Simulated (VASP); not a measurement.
# PtSe2 (P-3m1) in VASP: further runs

PtSe2 is run at these levels: PBE; tasks: relaxation of the atoms.

Program: VASP 6.6.1. These are calculated values, not measurements. Logs are shortened: lines on timing, memory, paths and dates and some standing lists are left out, and cuts for length are marked.

### Step 1. The cell of the first run

It takes space group P-3m1 (No. 164, trigonal). Conventional cell: a = 3.728 Å, b = 3.728 Å, c = 5.082 Å, α = 90.00°, β = 90.00°, γ = 120.00°. Pt (site symmetry -3m) has 6 Se at 2.53 Å within 3.3 Å. Within 3.5 Å of Se (site symmetry 3m) lie 3 Pt at 2.53 Å and 6 Se at 3.25 to 3.41 Å.

### Step 2. Relaxation of the atoms, PBE (z stretched by +1 %)

File INCAR:

```
SYSTEM = PtSe2
PREC = Accurate
ENCUT = 520
EDIFF = 1E-7
ISMEAR = -1
SIGMA = 0.05
LREAL = .False.
LASPH = .True.
NELM = 100
ALGO = Normal
ISIF = 2
LWAVE = .False.
LCHARG = .False.
GGA = PE
IBRION = 2
NSW = 80
EDIFFG = -0.02
KPAR = 4
```

File KPOINTS:

```
Automatic mesh
0
Gamma
  14 14 9
  0 0 0
```

File POSCAR:

```
PtSe2
1.0
    3.7278000000      0.0000000000      0.0000000000
   -1.8639000000      3.2283695002      0.0000000000
    0.0000000000      0.0000000000      5.0816130000
Pt Se
1 2
Direct
    0.0000000000      0.0000000000      0.0000000000
    0.3333333333      0.6666666667      0.2602149854
    0.6666666667      0.3333333333      0.7397850146
```

Potentials or basis: VASP PAW PBE potentials, release 64 (Pt, Se).

Run with:

```console
$ cat potpaw_PBE.64/Pt/POTCAR potpaw_PBE.64/Se/POTCAR > POTCAR
$ mpirun -np 4 vasp_std > vasp.out
```

OUTCAR:

```text
SYSTEM = PtSe2
   PREC = Accurate
   ENCUT = 520
   EDIFF = 1E-7
   ISMEAR = -1
   LREAL = .False.
   LASPH = .True.
   NELM = 100
   ISIF = 2
   GGA = PE
   IBRION = 2
   NSW = 80
   EDIFFG = -0.02

 ion  position               nearest neighbor table
   1  0.000  0.000  0.000-   2 2.53   3 2.53   2 2.53   3 2.53   3 2.53   2 2.53
   2  0.333  0.667  0.260-   1 2.53   1 2.53   1 2.53
   3  0.667  0.333  0.740-   1 2.53   1 2.53   1 2.53

  LATTYP: Found a hexagonal cell.
 ALAT       =     3.7278000000
 C/A-ratio  =     1.3631667471

  Lattice vectors:

 A1 = (   3.7278000000,   0.0000000000,   0.0000000000)
 A2 = (  -1.8639000000,   3.2283695002,   0.0000000000)
 A3 = (   0.0000000000,   0.0000000000,   5.0816130000)

Analysis of symmetry for initial positions (statically):
=====================================================================
 Subroutine PRICEL returns:
 Original cell was already a primitive cell.

 Routine SETGRP: Setting up the symmetry group for a
 hexagonal supercell.

 Subroutine GETGRP returns: Found 12 space group operations
 (whereof 12 operations were pure point group operations)
 out of a pool of 24 trial point group operations.

The static configuration has the point symmetry D_3d.

Analysis of symmetry for dynamics (positions and initial velocities):
=====================================================================
 Subroutine PRICEL returns:
 Original cell was already a primitive cell.

 Routine SETGRP: Setting up the symmetry group for a
 hexagonal supercell.

 Subroutine GETGRP returns: Found 12 space group operations
 (whereof 12 operations were pure point group operations)
 out of a pool of 24 trial point group operations.

The dynamic configuration has the point symmetry D_3d.

 Subroutine INISYM returns: Found 12 space group operations
 (whereof 12 operations are pure point group operations),
 and found     1 'primitive' translations

----------------------------------------------------------------------------------------

                                     Primitive cell

  volume of cell :      61.1558

  direct lattice vectors                    reciprocal lattice vectors
     3.727800000  0.000000000  0.000000000     0.268254735  0.154876943  0.000000000
    -1.863900000  3.228369500  0.000000000     0.000000000  0.309753887  0.000000000
     0.000000000  0.000000000  5.081613000     0.000000000  0.000000000  0.196787910

  length of vectors
     3.727800000  3.727800000  5.081613000     0.309753887  0.309753887  0.196787910

  position of ions in fractional coordinates (direct lattice)
     0.000000000  0.000000000  0.000000000
     0.333333333  0.666666667  0.260214985
     0.666666667  0.333333333  0.739785015

  ion indices of the primitive-cell ions
   primitive index   ion index
                 1           1
                 2           2
                 3           3

----------------------------------------------------------------------------------------

 KPOINTS: Automatic mesh

Automatic generation of k-mesh.
 Grid dimensions read from file:
 generate k-points for:   14   14    9

 Generating k-lattice:

  Cartesian coordinates                     Fractional coordinates (reciprocal lattice)
     0.019161052  0.011062639  0.000000000     0.071428571 -0.000000000  0.000000000
     0.000000000  0.022125278  0.000000000     0.000000000  0.071428571  0.000000000
     0.000000000  0.000000000  0.021865323     0.000000000  0.000000000  0.111111111

  Length of vectors
     0.022125278  0.022125278  0.021865323

  Shift w.r.t. Gamma in fractional coordinates (k-lattice)
     0.000000000  0.000000000  0.000000000

 Subroutine IBZKPT returns following result:
 ===========================================

 Found    184 irreducible k-points:

 Following reciprocal coordinates:
            Coordinates               Weight
  0.000000  0.000000  0.000000      1.000000
  0.071429  0.000000  0.000000      6.000000
  0.142857 -0.000000  0.000000      6.000000
  0.214286 -0.000000  0.000000      6.000000
  0.285714  0.000000  0.000000      6.000000
  0.357143  0.000000  0.000000      6.000000
[... 16 lines left out ...]
  0.285714  0.285714  0.000000      6.000000
  0.357143  0.285714  0.000000      6.000000
 [... further k-points ...]
   k-points           NKPTS =    184   k-points in BZ     NKDIM =    184   number of bands    NBANDS=     15
   number of dos      NEDOS =    301   number of ions     NIONS =      3
   total plane-waves  NPLWV =  31360
   dimension x,y,z NGX =    28 NGY =   28 NGZ =   40
   dimension x,y,z NGXF=    56 NGYF=   56 NGZF=   80
   ions per type =               1   2
   NGX,Y,Z   is equivalent  to a cutoff of  12.49, 12.49, 13.09 a.u.
   NGXF,Y,Z  is equivalent  to a cutoff of  24.97, 24.97, 26.17 a.u.
 SYSTEM =  PtSe2
   PREC   = accura    normal or accurate (medium, high low for compatibility)
   ISTART =      0    job   : 0-new  1-cont  2-samecut
   ICHARG =      2    charge: 1-file 2-atom 10-const
   ISPIN  =      1    spin polarized calculation?
   LNONCOLLINEAR =      F non collinear calculations
   LSORBIT =      F    spin-orbit coupling
   LASPH  =      T    aspherical Exc in radial PAW
   ENCUT  =  520.0 eV  38.22 Ry    6.18 a.u.   6.93  6.93  9.45*2*pi/ulx,y,z
   NELM   =    100;   NELMIN=  2; NELMDL= -5     # of ELM steps
   EDIFF  = 0.1E-06   stopping-criterion for ELM
   LREAL  =      F    real-space projection
   EDIFFG = -.2E-01   stopping-criterion for IOM
   NSW    =     80    number of steps for IOM
   IBRION =      2    ionic relax: 0-MD 1-quasi-New 2-CG
   NFREE  =      1    steps in history (QN), initial steepest desc. (CG)
   ISIF   =      2    stress and relaxation
   ISYM   =      2    0-nonsym 1-usesym 2-fastsym
   POTIM  = 0.5000    time-step for ionic-motion
   TEBEG  =    0.0;   TEEND  =   0.0 temperature during run
   PSTRESS=    0.0 pullay stress
   NELECT =      22.0000    total number of electrons
   NUPDOWN=      -1.0000    fix difference up-down
   EMIN   =  10.00;   EMAX   =-10.00  energy-range for DOS
   EFERMI =   0.00;   METHOD = LEGACY
   ISMEAR =    -1;   SIGMA  =   0.05  broadening in eV -4-tet -1-fermi 0-gaus
   EFERMI_NEDOS =   21; number of points for ismear=-14 and -15
   IALGO  =     38    algorithm
   IMIX   =      4    mixing-type and parameters
     AMIX     =   0.40;   BMIX     =  1.00
     AMIX_MAG =   1.60;   BMIX_MAG =  1.00
  volume/ion in A,a.u.               =      20.39       137.57
  Fermi-wavevector in a.u.,A,eV,Ry     =   1.164313  2.200233 18.444409  1.355626
  Thomas-Fermi vector in A             =   2.300853
   LORBIT       =      0    0 simple, 1 ext, 2 COOP (PROOUT), +10 PAW based schemes
   GGA     = PE    functional components
   LHFCALC =     F    Hartree Fock is set to
   AEXX    =    0.0000 exact exchange contribution
   IVDW    =     0    specifies the selected vdW correction
   LEPSILON=     F    determine dielectric tensor
   LRPA    =     F    only Hartree local field effects (RPA)
 conjugate gradient relaxation of ions
 non-spin polarized calculation
  energy-cutoff  :      520.00
  volume of cell :       61.16
 maximum number of plane-waves:      1662
   NGX = 13   NGY = 13   NGZ = 19

--------------------------------------- Ionic step        1  -------------------------------------------

 number of electron      21.9999999 magnetization

 Free energy of the ion-electron system (eV)
  ---------------------------------------------------
  ext. energy  EPLUGINS =         0.00000000
  ---------------------------------------------------
  free energy    TOTEN  =       -14.22165767 eV

  energy without entropy =      -14.21592931  energy(sigma->0) =      -14.21879349

------------------------ aborting loop because EDIFF is reached ----------------------------------------

  FORCE on cell =-STRESS in cart. coord.  units (eV):
  Direction    XX          YY          ZZ          XY          YZ          ZX
  --------------------------------------------------------------------------------------
  -------------------------------------------------------------------------------------
  Total        1.6107013      1.6107013      0.6240372      0.0000000      0.0000000      0.0000000
  in kB       42.1976389     42.1976389     16.3487155      0.0000000      0.0000000      0.0000000
  external PRESSURE =      33.5813311 kB  Pullay stress =       0.0000000 kB

 VOLUME and BASIS-vectors are now :
 -----------------------------------------------------------------------------
  energy-cutoff  :      520.00
  volume of cell :       61.16
      direct lattice vectors                 reciprocal lattice vectors
     3.727800000  0.000000000  0.000000000     0.268254735  0.154876943  0.000000000
    -1.863900000  3.228369500  0.000000000     0.000000000  0.309753887  0.000000000
     0.000000000  0.000000000  5.081613000     0.000000000  0.000000000  0.196787910
[... 38 lines left out ...]
 POSITION                                       TOTAL-FORCE (eV/Angst)
 -----------------------------------------------------------------------------------
      3.72780      0.00000      0.00000         0.000000      0.000000      0.000000
     -0.00000      2.15225      1.31648        -0.000000      0.000000     -0.054422
      1.86390      1.07612      3.76514        -0.000000     -0.000000      0.054422
 -----------------------------------------------------------------------------------
    total drift:                                0.000000      0.000000     -0.000000

  FREE ENERGIE OF THE ION-ELECTRON SYSTEM (eV)
  ---------------------------------------------------
  free  energy   TOTEN  =       -14.2226941224 eV

  energy  without entropy=      -14.2169863604  energy(sigma->0) =      -14.21984024

--------------------------------------- Ionic step        3  -------------------------------------------

 number of electron      21.9999998 magnetization

 Free energy of the ion-electron system (eV)
  ---------------------------------------------------
  ext. energy  EPLUGINS =         0.00000000
  ---------------------------------------------------
  free energy    TOTEN  =       -14.22295505 eV

  energy without entropy =      -14.21725861  energy(sigma->0) =      -14.22010683

 E-fermi :   6.3887     XC(G=0): -10.6364

 val. band max:        6.3873387801   @ k =   0.3571   0.2857   0.0000
 cond. band min:       6.4037507720   @ k =   0.0000   0.2143   0.2222
 fundamental gap:      0.0164119920
 Fermi energy:         6.3886921588

 k-point     1 :       0.0000    0.0000    0.0000
  band No.  band energies     occupation
      1      -9.1198      2.00000
      2      -6.4138      2.00000
      3      -0.7105      2.00000
      4       0.2339      2.00000
      5       0.2339      2.00000
      6       2.5538      2.00000
      7       2.5538      2.00000
      8       3.7979      2.00000
      9       5.4419      2.00000
     10       5.4419      2.00000
     11       6.9065      0.00006
     12       7.7109      0.00000
     13       7.7109      0.00000
     14      10.0545      0.00000
     15      10.5160      0.00000
[... 397 lines left out ...]
 k-point    24 :       0.3571    0.2857    0.0000
  band No.  band energies     occupation
      1      -7.2056      2.00000
      2      -7.1265      2.00000
      3      -0.3661      2.00000
      4       0.4311      2.00000
      5       0.5413      2.00000
      6       1.7127      2.00000
      7       1.8462      2.00000
      8       2.8480      2.00000
      9       3.7337      2.00000
     10       4.4185      2.00000
     11       4.9218      2.00000
     12       6.3873      1.01353
     13       6.4737      0.30866
     14      10.2559      0.00000
     15      14.0102      0.00000

 [... further k-points ...]

------------------------ aborting loop because EDIFF is reached ----------------------------------------

  FORCE on cell =-STRESS in cart. coord.  units (eV):
  Direction    XX          YY          ZZ          XY          YZ          ZX
  --------------------------------------------------------------------------------------
  -------------------------------------------------------------------------------------
  Total        1.8080261      1.8080261      0.8821817     -0.0000000     -0.0000000      0.0000000
  in kB       47.3672151     47.3672151     23.1116632     -0.0000000     -0.0000000      0.0000000
  external PRESSURE =      39.2820311 kB  Pullay stress =       0.0000000 kB

 VOLUME and BASIS-vectors are now :
 -----------------------------------------------------------------------------
  energy-cutoff  :      520.00
  volume of cell :       61.16
      direct lattice vectors                 reciprocal lattice vectors
     3.727800000  0.000000000  0.000000000     0.268254735  0.154876943  0.000000000
    -1.863900000  3.228369500  0.000000000     0.000000000  0.309753887  0.000000000
     0.000000000  0.000000000  5.081613000     0.000000000  0.000000000  0.196787910

 POSITION                                       TOTAL-FORCE (eV/Angst)
 -----------------------------------------------------------------------------------
      0.00000      0.00000      0.00000         0.000000      0.000000      0.000000
     -0.00000      2.15225      1.31240         0.000000     -0.000000     -0.007468
      1.86390      1.07612      3.76921        -0.000000      0.000000      0.007468
 -----------------------------------------------------------------------------------
    total drift:                               -0.000000      0.000000     -0.000000

  FREE ENERGIE OF THE ION-ELECTRON SYSTEM (eV)
  ---------------------------------------------------
  free  energy   TOTEN  =       -14.2229550537 eV

  energy  without entropy=      -14.2172586105  energy(sigma->0) =      -14.22010683

 reached required accuracy - stopping structural energy minimisation
```

It took 3.7 min on 4 MPI ranks of AMD EPYC, shared host; peak memory 0.29 GiB.

What came out:

| Quantity | Value |
| --- | --- |
| Free energy | -14.2230 eV |
| Energy gained by relaxing | 0.4 meV/atom |
| Ionic steps | 3 |
| Pressure after relaxing | 3.9 GPa |
| Largest force after relaxing | 0.007 eV/Å |
| Band gap on the k mesh | zero (bands 11 and 12 overlap by 0.55 eV) |

Forces on the atoms (eV/Å):
```
Pt   0.000  0.000  0.000
Se   0.000  0.000 -0.007
Se   0.000  0.000  0.007
```

Step by step:
```csv
step,energy change (eV),largest force (eV/Å),pressure (GPa)
1,0.0000,0.1210,3.36
2,-0.0010,0.0544,3.69
3,-0.0013,0.0075,3.93
```

Final structure:
```cif
data_structure
_symmetry_space_group_name_H-M 'P 1'
_symmetry_Int_Tables_number 1
_cell_length_a 3.7278
_cell_length_b 3.7278
_cell_length_c 5.0816
_cell_angle_alpha 90.000
_cell_angle_beta 90.000
_cell_angle_gamma 120.000
_cell_volume 61.16
loop_
_atom_site_label
_atom_site_type_symbol
_atom_site_fract_x
_atom_site_fract_y
_atom_site_fract_z
_atom_site_occupancy
Pt1 Pt 0.00000 0.00000 0.00000 1
Se1 Se 0.33333 0.66667 0.25826 1
Se2 Se 0.66667 0.33333 0.74174 1
```

Caveat: the cell differs from its parent crystal (z stretched by +1 %); spin-orbit coupling is left out, which moves the levels of the heavy elements.

### Step 3. Relaxation of the atoms, PBE (z stretched by -3 %)

File INCAR:

```
ALGO = Normal
EDIFF = 1E-6
EDIFFG = -0.02
ENCUT = 520
GGA = PE
IBRION = 2
ISIF = 2
ISMEAR = -1
KPAR = 4
LASPH = T
LCHARG = F
LREAL = F
LWAVE = F
NELM = 100
NSW = 80
PREC = Accurate
SIGMA = 0.05
```

File KPOINTS:

```
k-points
0
Gamma
  14 14 9
```

POSCAR, as its differences from that of step 2:

```diff
@@ -4,3 +4,3 @@
    -1.8639000000      3.2283695002      0.0000000000
-    0.0000000000      0.0000000000      5.0816130000
+    0.0000000000      0.0000000000      4.8803610000
 Pt Se
```

Potentials or basis: VASP PAW PBE potentials, release 64 (Pt, Se).

Run with:

```console
$ cat potpaw_PBE.64/Pt/POTCAR potpaw_PBE.64/Se/POTCAR > POTCAR
$ mpirun -np 4 vasp_std > vasp.out
```

Run time: 1.9 min. Hardware: 4 MPI ranks of Oxide Virtual Turin-like, shared host; peak memory 0.28 GiB.

The run converged. Its results:

- Free energy: -14.1724 eV
- Energy gained by relaxing: 4.2 meV/atom
- Ionic steps: 3
- Pressure after relaxing: 5.9 GPa
- Largest force after relaxing: 0.004 eV/Å
- Band gap on the k mesh: zero (bands 11 and 12 overlap by 0.82 eV)

Forces on the atoms (eV/Å):
```
Pt   0.000  0.000  0.000
Se   0.000  0.000 -0.004
Se   0.000  0.000  0.004
```

Stress tensor (GPa, compression positive):
```
6.65 0.00 0.00
0.00 6.65 0.00
0.00 0.00 4.47
```

The path:
```tsv
step	energy change (eV)	largest force (eV/Å)	pressure (GPa)
1	0.0000	0.4021	7.89
2	-0.0107	0.1532	6.68
3	-0.0126	0.0042	5.92
```

Final structure:
```
Pt Se
1.0
     3.72780    0.00000    0.00000
    -1.86390    3.22837    0.00000
     0.00000    0.00000    4.88036
Pt Se
1 2
Direct
  0.00000 0.00000 0.00000
  0.33333 0.66667 0.26679
  0.66667 0.33333 0.73321
```

Levels at points of the mesh, in eV from the Fermi level:
| k point | band 8 | band 9 | band 10 | band 11 | band 12 | band 13 | band 14 | band 15 |
| --- | --- | --- | --- | --- | --- | --- | --- | --- |
| (0.00, 0.00, 0.00) | -2.58 | -0.95 | -0.95 | 0.77 | 1.12 | 1.12 | 3.44 | 4.26 |
| (0.50, 0.00, 0.00) | -3.64 | -3.32 | -3.27 | -2.92 | 0.52 | 2.52 | 5.13 | 6.06 |

Caveat: the cell differs from its parent crystal (z stretched by -3 %); spin-orbit coupling is left out, which moves the levels of the heavy elements.

The gap in the log of VASP goes by the Fermi energy; the results here count the filled bands.